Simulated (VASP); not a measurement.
NbSiB3, 5 atoms in the cell. It takes space group Pm-3m (No. 221, cubic). Conventional cell: a = 3.688 Å, b = 3.688 Å, c = 3.688 Å, α = 90.00°, β = 90.00°, γ = 90.00°. Nb (site symmetry m-3m) has 12 B at 2.61 Å and 8 Si at 3.19 Å within 3.4 Å. Si (site symmetry m-3m) has 6 B at 1.84 Å within 2.4 Å. Within 2.4 Å of B (site symmetry 4/mmm) lie 2 Si at 1.84 Å. 

| Quantity | Value |
| --- | --- |
| Program | VASP 6.6.1 |
| Task | relaxation of cell and atoms |
| Functional | PBE |
| Potentials or basis | VASP PAW PBE potentials, release 64 (Nb_sv, Si, B) |
| Cutoff | 500 eV |
| k mesh | 6 × 6 × 6 |
| Occupations | gaussian, width 0.1 eV |
| Spin | no spin polarisation |
| Dipole correction | no |
| Further INCAR settings | ALGO = Normal; EDIFF = 1e-07; IBRION = 2; EDIFFG = -0.04; NSW = 90; ISIF = 3 |

Potentials or basis: VASP PAW PBE potentials, release 64 (Nb_sv, Si, B).

The run is started by

```console
$ cat potpaw_PBE.64/Nb_sv/POTCAR potpaw_PBE.64/Si/POTCAR potpaw_PBE.64/B/POTCAR > POTCAR
$ mpirun -np 1 vasp_std > vasp.out
```

Hardware: 1 thread of Intel Xeon 8259CL, with other jobs on the host.

Estimate the wall time of this run.

Run time: 84 s on 1 thread of Intel Xeon 8259CL, on a shared host, peak memory 0.17 GiB. Counts: scf iterations 49, k points 20, ion steps 3.
